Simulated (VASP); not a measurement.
Input of a VASP 6.6.1 run:

INCAR

```
PREC = Accurate ; ENCUT = 520
EDIFF = 1E-7 ; ISMEAR = -1
SIGMA = 0.02 ; LREAL = Auto
LASPH = True ; NELM = 60
ALGO = Normal ; ISIF = 2
LWAVE = False ; LCHARG = False
NBANDS = 46 ; NELECT = 64.0
```

The input KPOINTS:

```
Automatic mesh
0
Gamma
  3 3 3
```

Contents of POSCAR:

```
HC16
1.0
    0.0000000000      3.5700000000      3.5700000000
    3.5700000000      0.0000000000      3.5700000000
    3.5700000000      3.5700000000      0.0000000000
C H
16 1
Direct
    0.0005147059     -0.0051676471     -0.0079298319
    0.1310819328      0.0956250700      0.1277516807
    0.0009670868      0.0026637255      0.4923387955
    0.1283918768      0.1243610644      0.6164649860
   -0.0094112045      0.5223439776     -0.0121868347
    0.1265147059      0.6229978992      0.1179721289
   -0.0001148459      0.4991518207      0.4917689076
    0.1255029412      0.6331939776      0.6062505602
    0.5118672269     -0.0147803922     -0.0070058824
    0.6266731092      0.1190103641      0.1185271709
    0.5024186275     -0.0039637255      0.4917214286
    0.6286170868      0.1205067227      0.6146725490
    0.5020229692      0.4937484594     -0.0099854342
    0.6260948179      0.6155838936      0.1173903361
    0.5038254902      0.4977162465      0.4897313725
    0.6266896359      0.6221739496      0.6160089636
    0.2218698880      0.3097698880      0.8929102241
```

Potentials or basis: VASP PAW LDA potentials, release 64 (C, H).

Command:

```console
$ cat potpaw_LDA.64/C/POTCAR potpaw_LDA.64/H/POTCAR > POTCAR
$ mpirun -np 1 vasp_std > vasp.out
```

Problem. What does it give for the largest force?

Solution. 0.047 eV/Å.

Forces on the atoms (eV/Å):
```
C    0.000 -0.016 -0.003
C    0.002  0.012 -0.023
C    0.018 -0.002  0.001
C    0.005  0.003  0.000
C    0.025 -0.016 -0.002
C   -0.002  0.010  0.009
C   -0.005 -0.003  0.001
C   -0.010  0.008  0.001
C    0.001 -0.002  0.007
C   -0.004 -0.002  0.000
C   -0.002 -0.002 -0.003
C    0.008  0.002  0.001
C    0.000 -0.001 -0.006
C    0.000  0.002 -0.007
C   -0.002 -0.002 -0.011
C    0.001 -0.001  0.002
H   -0.033  0.008  0.033
```

Caveat: the k points lie up to 0.51 Å⁻¹ apart; the cell carries a net charge on a neutralising background, which shifts energy and pressure.

Time and hardware: the LDA single point behind this (17 atoms in its input) took 72 s of wall time on one MPI rank of AMD EPYC 9R45 (Zen 5). The host was shared, so the time is rough.
